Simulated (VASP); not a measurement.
# Fe (Fd-3m) in VASP: notebook

The runs below take Fe through single point, relaxation of cell and atoms, with PBEsol.

Everything below comes from runs of VASP 6.6.1. Logs are shortened: lines on timing, memory, paths and dates and some standing lists are left out, and cuts for length are marked.

**1. The cell of the first run**

Symmetry: Fd-3m, No. 227, cubic system. Conventional cell: a = 4.804 Å, b = 4.804 Å, c = 4.804 Å, α = 90.00°, β = 90.00°, γ = 90.00°. Within 2.8 Å of Fe (site symmetry -43m) lie 4 Fe at 2.08 Å.

**2. Single point, PBEsol**

The input, INCAR:

```
PREC     = Accurate       # precision mode
ENCUT    = 600            # plane-wave cutoff, eV
EDIFF    = 1E-6           # SCF threshold, eV
ISMEAR   = 0              # smearing method
SIGMA    = 0.1            # smearing width, eV
LREAL    = F              # projectors in reciprocal space
LASPH    = T              # aspherical terms in the spheres
NELM     = 120            # most SCF steps
ALGO     = Normal         # electronic algorithm
ISIF     = 2              # what is computed and relaxed
LWAVE    = F              # write WAVECAR
LCHARG   = F              # write CHGCAR
GGA      = PS             # functional
NBANDS   = 15             # bands
GGA_COMPAT= F
```

The input, KPOINTS:

```
Automatic mesh
0
Gamma
  20 20 20
```

The input, POSCAR:

```
Fe
1.0
    0.0000000000      2.4020674735      2.4020674735
    2.4020674735      0.0000000000      2.4020674735
    2.4020674735      2.4020674735      0.0000000000
Fe
2
Direct
    0.0000000000      0.0000000000      0.0000000000
    0.2500000000      0.2500000000      0.2500000000
```

Potentials or basis: VASP PAW PBE potentials, release 64 (Fe).

The run is started by

```
> cat potpaw_PBE.64/Fe/POTCAR > POTCAR
> mpirun -np 1 vasp_std > vasp.out
```

OUTCAR:

```text
PREC = Accurate
   ENCUT = 600
   EDIFF = 1E-6
   ISMEAR = 0
   LREAL = F
   LASPH = T
   NELM = 120
   ISIF = 2
   GGA = PS

 ion  position               nearest neighbor table
   1  0.000  0.000  0.000-   2 2.08   2 2.08   2 2.08   2 2.08
   2  0.250  0.250  0.250-   1 2.08   1 2.08   1 2.08   1 2.08

  LATTYP: Found a face centered cubic cell.
 ALAT       =     4.8041349470

  Lattice vectors:

 A1 = (   0.0000000000,   2.4020674735,   2.4020674735)
 A2 = (   2.4020674735,   0.0000000000,   2.4020674735)
 A3 = (   2.4020674735,   2.4020674735,   0.0000000000)

Analysis of symmetry for initial positions (statically):
=====================================================================
 Subroutine PRICEL returns:
 Original cell was already a primitive cell.

 Routine SETGRP: Setting up the symmetry group for a
 face centered cubic supercell.

 Subroutine GETGRP returns: Found 48 space group operations
 (whereof 24 operations were pure point group operations)
 out of a pool of 48 trial point group operations.

The static configuration has the point symmetry T_d .
 The point group associated with its full space group is O_h .

Analysis of symmetry for dynamics (positions and initial velocities):
=====================================================================
 Subroutine PRICEL returns:
 Original cell was already a primitive cell.

 Routine SETGRP: Setting up the symmetry group for a
 face centered cubic supercell.

 Subroutine GETGRP returns: Found 48 space group operations
 (whereof 24 operations were pure point group operations)
 out of a pool of 48 trial point group operations.

The dynamic configuration has the point symmetry T_d .
 The point group associated with its full space group is O_h .

 Subroutine INISYM returns: Found 48 space group operations
 (whereof 24 operations are pure point group operations),
 and found     1 'primitive' translations

----------------------------------------------------------------------------------------

                                     Primitive cell

  volume of cell :      27.7195

  direct lattice vectors                    reciprocal lattice vectors
     0.000000000  2.402067473  2.402067473    -0.208154020  0.208154020  0.208154020
     2.402067473  0.000000000  2.402067473     0.208154020 -0.208154020  0.208154020
     2.402067473  2.402067473  0.000000000     0.208154020  0.208154020 -0.208154020

  length of vectors
     3.397036399  3.397036399  3.397036399     0.360533338  0.360533338  0.360533338

  position of ions in fractional coordinates (direct lattice)
     0.000000000  0.000000000  0.000000000
     0.250000000  0.250000000  0.250000000

  ion indices of the primitive-cell ions
   primitive index   ion index
                 1           1
                 2           2

----------------------------------------------------------------------------------------

 KPOINTS: Automatic mesh

Automatic generation of k-mesh.
 Grid dimensions read from file:
 generate k-points for:   20   20   20

 Generating k-lattice:

  Cartesian coordinates                     Fractional coordinates (reciprocal lattice)
    -0.010407701  0.010407701  0.010407701     0.050000000  0.000000000  0.000000000
     0.010407701 -0.010407701  0.010407701     0.000000000  0.050000000  0.000000000
     0.010407701  0.010407701 -0.010407701     0.000000000  0.000000000  0.050000000

  Length of vectors
     0.018026667  0.018026667  0.018026667

  Shift w.r.t. Gamma in fractional coordinates (k-lattice)
     0.000000000  0.000000000  0.000000000

 Subroutine IBZKPT returns following result:
 ===========================================

 Found    256 irreducible k-points:

 Following reciprocal coordinates:
            Coordinates               Weight
  0.000000  0.000000  0.000000      1.000000
  0.050000  0.000000  0.000000      8.000000
  0.100000  0.000000  0.000000      8.000000
  0.150000  0.000000  0.000000      8.000000
  0.200000  0.000000  0.000000      8.000000
  0.250000  0.000000  0.000000      8.000000
[... 16 lines left out ...]
 -0.400000  0.050000  0.000000     24.000000
 -0.350000  0.050000  0.000000     24.000000
 [... further k-points ...]
   k-points           NKPTS =    256   k-points in BZ     NKDIM =    256   number of bands    NBANDS=     15
   number of dos      NEDOS =    301   number of ions     NIONS =      2
   total plane-waves  NPLWV =  21952
   dimension x,y,z NGX =    28 NGY =   28 NGZ =   28
   dimension x,y,z NGXF=    56 NGYF=   56 NGZF=   56
   ions per type =               2
   NGX,Y,Z   is equivalent  to a cutoff of  13.70, 13.70, 13.70 a.u.
   NGXF,Y,Z  is equivalent  to a cutoff of  27.41, 27.41, 27.41 a.u.
 SYSTEM =  unknown system
   PREC   = accura    normal or accurate (medium, high low for compatibility)
   ISTART =      0    job   : 0-new  1-cont  2-samecut
   ICHARG =      2    charge: 1-file 2-atom 10-const
   ISPIN  =      1    spin polarized calculation?
   LNONCOLLINEAR =      F non collinear calculations
   LSORBIT =      F    spin-orbit coupling
   LASPH  =      T    aspherical Exc in radial PAW
   ENCUT  =  600.0 eV  44.10 Ry    6.64 a.u.   6.78  6.78  6.78*2*pi/ulx,y,z
   NELM   =    120;   NELMIN=  2; NELMDL= -5     # of ELM steps
   EDIFF  = 0.1E-05   stopping-criterion for ELM
   LREAL  =      F    real-space projection
   EDIFFG = 0.1E-04   stopping-criterion for IOM
   NSW    =      0    number of steps for IOM
   IBRION =     -1    ionic relax: 0-MD 1-quasi-New 2-CG
   NFREE  =      0    steps in history (QN), initial steepest desc. (CG)
   ISIF   =      2    stress and relaxation
   ISYM   =      2    0-nonsym 1-usesym 2-fastsym
   POTIM  = 0.5000    time-step for ionic-motion
   TEBEG  =    0.0;   TEEND  =   0.0 temperature during run
   PSTRESS=    0.0 pullay stress
   NELECT =      16.0000    total number of electrons
   NUPDOWN=      -1.0000    fix difference up-down
   EMIN   =  10.00;   EMAX   =-10.00  energy-range for DOS
   EFERMI =   0.00;   METHOD = LEGACY
   ISMEAR =     0;   SIGMA  =   0.10  broadening in eV -4-tet -1-fermi 0-gaus
   EFERMI_NEDOS =   21; number of points for ismear=-14 and -15
   IALGO  =     38    algorithm
   IMIX   =      4    mixing-type and parameters
     AMIX     =   0.40;   BMIX     =  1.00
     AMIX_MAG =   1.60;   BMIX_MAG =  1.00
  volume/ion in A,a.u.               =      13.86        93.53
  Fermi-wavevector in a.u.,A,eV,Ry     =   1.363075  2.575837 25.279249  1.857972
  Thomas-Fermi vector in A             =   2.489509
   LORBIT       =      0    0 simple, 1 ext, 2 COOP (PROOUT), +10 PAW based schemes
   GGA     = PS    functional components
   LHFCALC =     F    Hartree Fock is set to
   AEXX    =    0.0000 exact exchange contribution
   IVDW    =     0    specifies the selected vdW correction
   LEPSILON=     F    determine dielectric tensor
   LRPA    =     F    only Hartree local field effects (RPA)
 non-spin polarized calculation
 Gauss-broadening in eV      SIGMA  =   0.10
  energy-cutoff  :      600.00
  volume of cell :       27.72
 maximum number of plane-waves:       944
   NGX = 13   NGY = 13   NGZ = 13

 number of electron      16.0000005 magnetization

 Free energy of the ion-electron system (eV)
  ---------------------------------------------------
  ext. energy  EPLUGINS =         0.00000000
  ---------------------------------------------------
  free energy    TOTEN  =       -15.31623961 eV

  energy without entropy =      -15.30450626  energy(sigma->0) =      -15.31037294

 E-fermi :   3.7875     XC(G=0): -11.9100

 val. band max:        3.7841548161   @ k =   0.5000   0.2000   0.0500
 cond. band min:       3.7928423277   @ k =   0.3000   0.2000   0.0000
 fundamental gap:      0.0086875115
 Fermi energy:         3.7874605883

 k-point     1 :       0.0000    0.0000    0.0000
  band No.  band energies     occupation
      1      -3.0998      2.00000
      2       0.8785      2.00000
      3       0.8785      2.00000
      4       1.2308      2.00000
      5       1.2308      2.00000
      6       1.2308      2.00000
      7       3.3742      2.00000
      8       3.3742      2.00000
      9       3.3742      2.00000
     10       5.1139      0.00000
     11       5.1139      0.00000
     12      18.4887      0.00000
     13      18.4887      0.00000
     14      18.4887      0.00000
     15      18.7367      0.00000

 k-point     2 :       0.0500    0.0000    0.0000
  band No.  band energies     occupation
      1      -3.0463      2.00000
      2       0.8430      2.00000
      3       0.8430      2.00000
      4       1.2337      2.00000
      5       1.2814      2.00000
      6       1.2814      2.00000
      7       3.3438      2.00000
      8       3.3693      2.00000
      9       3.3693      2.00000
     10       5.1137      0.00000
     11       5.1137      0.00000
     12      17.0655      0.00000
     13      17.9595      0.00000
     14      17.9595      0.00000
     15      19.2024      0.00000

 k-point     3 :       0.1000    0.0000    0.0000
  band No.  band energies     occupation
      1      -2.8871      2.00000
      2       0.7766      2.00000
      3       0.7766      2.00000
      4       1.2438      2.00000
      5       1.3888      2.00000
      6       1.3888      2.00000
      7       3.2542      2.00000
      8       3.3591      2.00000
      9       3.3591      2.00000
     10       5.1122      0.00000
     11       5.1122      0.00000
     12      15.4543      0.00000
     13      17.3801      0.00000
     14      17.3801      0.00000
     15      18.8684      0.00000
[... 343 lines left out ...]
 k-point    23 :      -0.4000    0.0500    0.0000
  band No.  band energies     occupation
      1      -0.1132      2.00000
      2       0.7912      2.00000
      3       0.9387      2.00000
      4       1.1630      2.00000
      5       1.3850      2.00000
      6       1.4866      2.00000
      7       2.4994      2.00000
      8       3.7492      1.41175
      9       3.9860      0.00499
     10       4.8110      0.00000
     11       4.9927      0.00000
     12       7.1365      0.00000
     13      14.3178      0.00000
     14      15.1458      0.00000
     15      16.6404      0.00000

 k-point    24 :      -0.3500    0.0500    0.0000
  band No.  band energies     occupation
      1      -0.6122      2.00000
      2       0.6951      2.00000
      3       0.8913      2.00000
      4       1.3072      2.00000
      5       1.4796      2.00000
      6       1.6040      2.00000
      7       2.4009      2.00000
      8       3.5951      1.99349
      9       3.8811      0.18546
     10       4.8446      0.00000
     11       5.0644      0.00000
     12       8.0730      0.00000
     13      14.3659      0.00000
     14      15.5528      0.00000
     15      16.8421      0.00000

 [... further k-points ...]

------------------------ aborting loop because EDIFF is reached ----------------------------------------

  FORCE on cell =-STRESS in cart. coord.  units (eV):
  Direction    XX          YY          ZZ          XY          YZ          ZX
  --------------------------------------------------------------------------------------
  -------------------------------------------------------------------------------------
  Total       -0.3042267     -0.3042267     -0.3042267     -0.0000000      0.0000000      0.0000000
  in kB      -17.5841865    -17.5841865    -17.5841865     -0.0000000      0.0000000      0.0000000
  external PRESSURE =     -17.5841865 kB  Pullay stress =       0.0000000 kB

 VOLUME and BASIS-vectors are now :
 -----------------------------------------------------------------------------
  energy-cutoff  :      600.00
  volume of cell :       27.72
      direct lattice vectors                 reciprocal lattice vectors
     0.000000000  2.402067473  2.402067473    -0.208154020  0.208154020  0.208154020
     2.402067473  0.000000000  2.402067473     0.208154020 -0.208154020  0.208154020
     2.402067473  2.402067473  0.000000000     0.208154020  0.208154020 -0.208154020

 POSITION                                       TOTAL-FORCE (eV/Angst)
 -----------------------------------------------------------------------------------
      0.00000      0.00000      0.00000        -0.000000     -0.000000     -0.000000
      1.20103      1.20103      1.20103         0.000000      0.000000      0.000000
 -----------------------------------------------------------------------------------
    total drift:                                0.000000      0.000000      0.000000

  FREE ENERGIE OF THE ION-ELECTRON SYSTEM (eV)
  ---------------------------------------------------
  free  energy   TOTEN  =       -15.3162396136 eV

  energy  without entropy=      -15.3045062647  energy(sigma->0) =      -15.31037294
```

It took 54 s on 1 thread of Intel Xeon Platinum 8559C (Emerald Rapids), shared host; peak memory 0.24 GiB.

Results:

* Free energy: -15.3162 eV
* Pressure: -1.8 GPa
* Band gap on the k mesh: zero (band 8 reaches 4.14 eV, above the bottom of band 9 at 3.36 eV)

Caveat: the PAW data sets were made with another functional, which shifts forces and pressure a little; the run has no spin polarisation. Spin polarisation is off, so any magnetic state and its effect on volume and gap are missing.

**3. Relaxation of cell and atoms, PBEsol**

The input, INCAR:

```
SYSTEM = Fe
ALGO     = Normal         ! electronic algorithm
EDIFF    = 1E-7           ! SCF threshold, eV
EDIFFG   = -0.01          ! ionic threshold
ENCUT    = 600            ! plane-wave cutoff, eV
GGA      = PS             ! functional
GGA_COMPAT= .FALSE.      
IBRION   = 2              ! ionic algorithm
ISIF     = 3              ! what is computed and relaxed
ISMEAR   = 0              ! smearing method
LASPH    = .TRUE.         ! aspherical terms in the spheres
LCHARG   = .FALSE.        ! write CHGCAR
LREAL    = .FALSE.        ! projectors in reciprocal space
LWAVE    = .FALSE.        ! write WAVECAR
NELM     = 120            ! most SCF steps
NELMIN   = 4            
NSW      = 100            ! ionic steps
PREC     = Accurate       ! precision mode
SIGMA    = 0.1            ! smearing width, eV
```

The input, KPOINTS:

```
k-points
0
G
  20 20 20
  0 0 0
```

The input, POSCAR:

```
Fe
1.0
    0.0000000000      2.4017191494      2.4017191494
    2.4017191494      0.0000000000      2.4017191494
    2.4017191494      2.4017191494      0.0000000000
Fe
2
Direct
    0.0000000000      0.0000000000      0.0000000000
    0.2500000000      0.2500000000      0.2500000000
```

Potentials or basis: VASP PAW PBE potentials, release 64 (Fe).

The run is started by

```
> cat potpaw_PBE.64/Fe/POTCAR > POTCAR
> mpirun -np 1 vasp_std > vasp.out
```

Wall time 1.7 min (1 thread of Intel Xeon Platinum 8559C (Emerald Rapids), shared host); peak memory 0.24 GiB.

Results (log left out):

```
Free energy                            : -15.3178 eV
Relaxed volume                         : 13.71 Å³/atom
Relaxed cell                           : a = 3.385 Å, b = 3.385 Å, c = 3.385 Å, α = 60.00°, β = 60.00°, γ = 60.00°
Space group after relaxing (to 0.05 Å) : Fd-3m (No. 227)
Energy gained by relaxing              : 0.7 meV/atom
Ionic steps                            : 3
Pressure after relaxing                : 0.0 GPa
Band gap on the k mesh                 : zero (band 8 reaches 4.24 eV, above the bottom of band 9 at 3.44 eV)
```

The path:
```csv
step,energy change (eV),largest force (eV/Å),pressure (GPa),volume (Å³)
1,0.0000,0.0000,-1.69,27.71
2,0.0003,0.0000,1.96,27.13
3,-0.0015,0.0000,0.01,27.43
```

Final structure:
```
CELL_PARAMETERS angstrom
0.00000 2.39363 2.39363
2.39363 0.00000 2.39363
2.39363 2.39363 0.00000
ATOMIC_POSITIONS crystal
Fe 0.00000 0.00000 0.00000
Fe 0.25000 0.25000 0.25000
```

Levels at points of the mesh, in eV from the Fermi level:
```tsv
k point	band 6	band 7	band 8	band 9	band 10	band 11
(0.00, 0.00, 0.00)	-2.59	-0.42	-0.42	-0.42	1.35	1.35
(0.50, 0.00, 0.00)	-2.62	-1.13	0.20	0.20	1.07	1.07
(0.50, 0.50, 0.00)	-1.39	-0.78	-0.78	1.29	1.29	2.89
```

Caveat: the PAW data sets were made with another functional, which shifts forces and pressure a little; the run has no spin polarisation. Spin polarisation is off, so any magnetic state and its effect on volume and gap are missing.
